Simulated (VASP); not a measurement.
# Fe (P4/nmm) in VASP: a series of runs

Fe is run at these levels: PBE; tasks: single point.

Everything below comes from runs of VASP 6.6.1. Logs are shortened: lines on timing, memory, paths and dates and some standing lists are left out, and cuts for length are marked.

## Step 1: The cell of the first run

It takes space group P4/nmm (No. 129, tetragonal). Conventional cell: a = 2.866 Å, b = 2.866 Å, c = 2.866 Å, α = 90.00°, β = 90.00°, γ = 90.00°. Within 3.2 Å of Fe (site symmetry 4mm) lie 14 Fe at 2.46 to 2.87 Å.

## Step 2: Single point, PBE, non-collinear spin, typed start

Contents of INCAR:

```
  ALGO = Normal
  EDIFF = 1E-6
  ENCUT = 600
  GGA = PE
  GGA_COMPAT = False
  ISIF = 2
  ISMEAR = -1
  LASPH = True
  LCHARG = False
  LMAXMIX = 4
  LNONCOLLINEAR = True
  LORBIT = 11
  LREAL = False
  LWAVE = False
  MAGMOM = 0 0 2 1.147 0 1.638
  NBANDS = 28
  NELM = 200
  PREC = Accurate
  SIGMA = 0.27211386245988
```

Contents of KPOINTS:

```
k-points
0
Gamma
  2 2 2
```

Contents of POSCAR:

```
Fe
1.0
    2.8660000000      0.0000000000      0.0000000000
    0.0000000000      2.8660000000      0.0000000000
    0.0000000000      0.0000000000      2.8660000000
Fe
2
Direct
    0.0034891835      0.0000000000      0.0000000000
    0.5200000000      0.5000000000      0.5000000000
```

Potentials or basis: VASP PAW PBE potentials, release 64 (Fe).

Started as:

```console
$ cat potpaw_PBE.64/Fe/POTCAR > POTCAR
$ mpirun -np 1 vasp_ncl > vasp.out
```

OUTCAR:

```text
EDIFF = 1E-6
   ENCUT = 600
   GGA = PE
   ISIF = 2
   ISMEAR = -1
   LASPH = True
   LNONCOLLINEAR = True
   LORBIT = 11
   LREAL = False
   NELM = 200
   PREC = Accurate

 ion  position               nearest neighbor table
   1  0.003  0.000  0.000-   2 2.46   2 2.46   2 2.46   2 2.46   2 2.51   2 2.51   2 2.51   2 2.51

   2  0.520  0.500  0.500-   1 2.46   1 2.46   1 2.46   1 2.46   1 2.51   1 2.51   1 2.51   1 2.51

  LATTYP: Found a simple cubic cell.
 ALAT       =     2.8660000000

  Lattice vectors:

 A1 = (   2.8660000000,   0.0000000000,   0.0000000000)
 A2 = (   0.0000000000,   2.8660000000,   0.0000000000)
 A3 = (   0.0000000000,   0.0000000000,   2.8660000000)

Analysis of symmetry for initial positions (statically):
=====================================================================
 Subroutine PRICEL returns:
 Original cell was already a primitive cell.

 Routine SETGRP: Setting up the symmetry group for a
 simple cubic supercell.

 Subroutine GETGRP returns: Found 16 space group operations
 (whereof  8 operations were pure point group operations)
 out of a pool of 48 trial point group operations.

The static configuration has the point symmetry C_4v.
 The point group associated with its full space group is D_4h.

Analysis of symmetry for dynamics (positions and initial velocities):
=====================================================================
 Subroutine PRICEL returns:
 Original cell was already a primitive cell.

 Routine SETGRP: Setting up the symmetry group for a
 simple cubic supercell.

 Subroutine GETGRP returns: Found 16 space group operations
 (whereof  8 operations were pure point group operations)
 out of a pool of 48 trial point group operations.

The dynamic configuration has the point symmetry C_4v.
 The point group associated with its full space group is D_4h.

Analysis of structural, dynamic, and magnetic symmetry:
=====================================================================
 Subroutine PRICEL returns:
 Original cell was already a primitive cell.

 Routine SETGRP: Setting up the symmetry group for a
 simple cubic supercell.

 Subroutine GETGRP returns: Found  1 space group operations
 (whereof  1 operations were pure point group operations)
 out of a pool of 48 trial point group operations.

The overall configuration has the point symmetry C_1 .
[... 107 lines left out ...]
   GGA     = PE    functional components
   LHFCALC =     F    Hartree Fock is set to
   AEXX    =    0.0000 exact exchange contribution
   IVDW    =     0    specifies the selected vdW correction
   LEPSILON=     F    determine dielectric tensor
   LRPA    =     F    only Hartree local field effects (RPA)
  energy-cutoff  :      600.00
  volume of cell :       23.54
 maximum number of plane-waves:      1680
 NGX is ok and might be reduce to    24

 number of electron      15.9999993 magnetization       1.3044823     -0.0008810      4.1382270

 number of electron      15.9999993 magnetization       1.2520601      0.0002921      3.9729691

 Free energy of the ion-electron system (eV)
  ---------------------------------------------------
  ext. energy  EPLUGINS =         0.00000000
  ---------------------------------------------------
  free energy    TOTEN  =       -14.97438207 eV

  energy without entropy =      -14.00087148  energy(sigma->0) =      -14.48762677

 E-fermi :   5.9030     XC(G=0): -12.9047

 val. band max:        5.8337482823   @ k =   0.5000   0.0000   0.0000
 cond. band min:       6.0896596030   @ k =   0.0000   0.0000   0.0000
 fundamental gap:      0.2559113207
 Fermi energy:         5.9030483001

 k-point     1 :       0.0000    0.0000    0.0000
  band No.  band energies     occupation
      1      -2.9386      1.00000
      2      -2.3983      1.00000
      3       0.9271      1.00000
      4       0.9360      1.00000
      5       2.5977      0.99999
      6       2.6047      0.99999
[... 237 lines left out ...]
     27      14.6889      0.00000
     28      14.6889      0.00000

------------------------ aborting loop because EDIFF is reached ----------------------------------------

  FORCE on cell =-STRESS in cart. coord.  units (eV):
  Direction    XX          YY          ZZ          XY          YZ          ZX
  --------------------------------------------------------------------------------------
  -------------------------------------------------------------------------------------
  Total        1.2835759      1.3511578      1.3508835      0.0000000      0.0000000      0.0000001
  in kB       87.3581832     91.9577016     91.9390331      0.0000033      0.0000017      0.0000058
  external PRESSURE =      90.4183059 kB  Pullay stress =       0.0000000 kB

 VOLUME and BASIS-vectors are now :
 -----------------------------------------------------------------------------
  energy-cutoff  :      600.00
  volume of cell :       23.54
      direct lattice vectors                 reciprocal lattice vectors
     2.866000000  0.000000000  0.000000000     0.348918353  0.000000000  0.000000000
     0.000000000  2.866000000  0.000000000     0.000000000  0.348918353  0.000000000
     0.000000000  0.000000000  2.866000000     0.000000000  0.000000000  0.348918353

 POSITION                                       TOTAL-FORCE (eV/Angst)
 -----------------------------------------------------------------------------------
      0.01000      0.00000      0.00000         0.165230     -0.000000      0.000000
      1.49032      1.43300      1.43300        -0.165230      0.000000     -0.000000
 -----------------------------------------------------------------------------------
    total drift:                                0.000151      0.000000     -0.000000

  FREE ENERGIE OF THE ION-ELECTRON SYSTEM (eV)
  ---------------------------------------------------
  free  energy   TOTEN  =       -14.9743820701 eV

  energy  without entropy=      -14.0008714763  energy(sigma->0) =      -14.48762677

 total charge

# of ion       s       p       d       tot
------------------------------------------
    1        0.471   0.511   6.233   7.215
    2        0.471   0.511   6.233   7.215
--------------------------------------------------
tot          0.943   1.021  12.466  14.430

 magnetization (x)

# of ion       s       p       d       tot
------------------------------------------
    1       -0.013   0.019  -0.409  -0.402
    2        0.018   0.042   1.550   1.610
--------------------------------------------------
tot          0.005   0.061   1.141   1.208

 magnetization (y)

# of ion       s       p       d       tot
------------------------------------------
    1        0.000   0.000   0.002   0.002
    2       -0.000  -0.000  -0.002  -0.002
--------------------------------------------------
tot          0.000   0.000   0.000   0.000

 magnetization (z)

# of ion       s       p       d       tot
------------------------------------------
    1        0.013   0.101   2.120   2.233
    2        0.003   0.093   1.502   1.599
--------------------------------------------------
tot          0.017   0.194   3.622   3.833
```

stdout:

```text
POSCAR found type information on POSCAR Fe
 POSCAR found :  1 types and       2 ions
 scaLAPACK will be used
 LDA part: xc-table for (Slater+PW92), standard interpolation
 POSCAR, INCAR and KPOINTS ok, starting setup
 FFT: planning ... GRIDC
 FFT: planning ... GRID_SOFT
 FFT: planning ... GRID
 WAVECAR not read
 entering main loop
```

Wall time 68 s (1 thread of Intel Xeon 8481C, shared host); peak memory 0.2 GiB.

Results:

| Quantity | Value |
| --- | --- |
| Free energy | -14.9744 eV |
| Pressure | 9.0 GPa |
| Largest force | 0.165 eV/Å |
| Band gap on the k mesh | zero (bands 16 and 17 overlap by 0.61 eV) |
| Net moment | 4.17 μB per cell |
| Valence electrons inside the program's atomic spheres | Fe 7.21 |

Forces on the atoms (eV/Å):
```
Fe   0.165  0.000  0.000
Fe  -0.165  0.000  0.000
```

Stress tensor (GPa, compression positive):
```
8.74 0.00 0.00
0.00 9.20 0.00
0.00 0.00 9.19
```

Moments on the atoms (μB; x, y, z):
```
Fe  -0.40  0.00  2.23
Fe   1.61  0.00  1.60
```

Caveat: the k points lie up to 1.10 Å⁻¹ apart, too coarse for converged energies and pressures of a metal; so wide a smearing shifts energies and pressures.

## Step 3: Single point, PBE, non-collinear spin, typed start

Contents of INCAR:

```
SYSTEM = Fe
  ALGO = Normal
  EDIFF = 1E-6
  ENCUT = 600
  GGA = PE
  GGA_COMPAT = .False.
  ISIF = 2
  ISMEAR = -1
  LASPH = .True.
  LCHARG = .False.
  LMAXMIX = 4
  LNONCOLLINEAR = .True.
  LORBIT = 11
  LREAL = .False.
  LWAVE = .False.
  MAGMOM = 0 0 2 0.684 0 1.879
  NBANDS = 28
  NELM = 200
  PREC = Accurate
  SIGMA = 0.27211386245988
```

Contents of KPOINTS:

```
k-points
0
Gamma
  2 2 2
  0 0 0
```

POSCAR is that of step 2.

Potentials or basis: VASP PAW PBE potentials, release 64 (Fe).

Started as:

```console
$ cat potpaw_PBE.64/Fe/POTCAR > POTCAR
$ mpirun -np 1 vasp_ncl > vasp.out
```

It took 46 s on 1 thread of Intel Xeon 8481C, shared host; peak memory 0.2 GiB.

It converged, with:

* Free energy: -14.9779 eV
* Pressure: 9.0 GPa
* Largest force: 0.105 eV/Å
* Band gap on the k mesh: zero (bands 16 and 17 overlap by 0.44 eV)
* Net moment: 4.66 μB per cell
* Valence electrons inside the program's atomic spheres: Fe 7.22

Forces on the atoms (eV/Å):
```
Fe   0.105  0.000  0.000
Fe  -0.105  0.000  0.000
```

Stress tensor (GPa, compression positive):
```
8.69 0.00 0.00
0.00 9.22 0.00
0.00 0.00 9.22
```

Levels at points of the mesh, in eV from the Fermi level:
```tsv
k point	band 12	band 13	band 14	band 15	band 16	band 17	band 18	band 19	band 20	band 21
(0.00, 0.00, 0.00)	-0.62	-0.60	-0.60	-0.08	-0.07	-0.06	1.38	1.41	1.95	1.95
(0.50, 0.00, 0.00)	-1.13	-1.06	-0.71	-0.26	-0.24	-0.24	-0.23	-0.23	-0.01	0.49
(0.00, 0.50, 0.00)	-1.25	-0.93	-0.93	-0.26	-0.26	-0.19	-0.19	-0.13	-0.13	0.66
(0.00, 0.00, 0.50)	-1.25	-0.93	-0.93	-0.26	-0.26	-0.19	-0.19	-0.13	-0.13	0.66
(0.50, 0.50, 0.00)	-1.10	-0.11	-0.11	0.20	0.20	0.48	0.48	1.26	1.26	1.64
(0.00, 0.50, 0.50)	-1.10	-0.12	-0.12	0.18	0.18	0.49	0.49	1.23	1.23	1.64
(0.50, 0.00, 0.50)	-1.10	-0.11	-0.11	0.20	0.20	0.48	0.48	1.26	1.26	1.64
(0.50, 0.50, 0.50)	-1.94	-1.06	-1.06	-1.06	-1.06	1.68	1.68	1.68	1.68	7.73
```

Moments on the atoms (μB; x, y, z):
```
Fe  0.37 0.00 2.21
Fe  0.41 0.00 2.21
```

Caveat: the k points lie up to 1.10 Å⁻¹ apart, too coarse for converged energies, forces and pressures; so wide a smearing shifts energies and pressures.

The gap in the log of VASP goes by the Fermi energy; the results here count the filled bands.